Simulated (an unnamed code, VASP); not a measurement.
**AlN: VASP beside the unnamed code**

```
Al N
1.0
     3.10670    0.00000    0.00000
    -1.55335    2.69048    0.00000
     0.00000    0.00000    4.97857
Al N
2 2
Direct
  0.66667 0.33333 0.49920
  0.33333 0.66667 0.99920
  0.66667 0.33333 0.88080
  0.33333 0.66667 0.38080
```

Alike in both runs: functional r2SCAN; k mesh 12 × 12 × 6; occupations gaussian, width 0.02 eV; no spin polarisation.

The unnamed code relaxed the structure, and its values are those at the end. VASP's run is a single point on that final structure, the one shown.

```csv
,VASP,unnamed code
version,VASP 6.6.1,unnamed code
potentials or method,"VASP PAW PBE potentials, release 64 (Al, N)","scalar-relativistic, plane waves, PAW"
plane-wave cutoff (eV),520,500
valence electrons in the cell,16,16
```

```tsv
	VASP	unnamed code	unnamed code less VASP
gap on the k mesh at the Fermi level (eV)	4.92	4.88	-0.041
least direct gap on the mesh (eV)	4.92	4.88	-0.041
pressure (GPa)	-0.4	0.0	+0.39
```

VASP's potentials were made for PBE, not for r2SCAN.

Cost of the runs:

|  | VASP | unnamed code |
| --- | --- | --- |
| wall time | not given | 17 s |
| run on | 1 core | 8 threads |
| processor | Intel Xeon 6975P-C (Granite Rapids) | AMD EPYC (Zen 3) |
| launch command | `mpirun -np 1 vasp_std > vasp.out` | `dft run input.yaml --threads 8 --pin off --max-ram 20480MiB --backend cpu --events-out ev --progress --plain --runs-dir out` |

Each time is that of a single run on a shared host, so it is rough. The unnamed code's time covers its whole relaxation, of 5 steps. The unnamed code was a development build. These times show the scale of the cost.
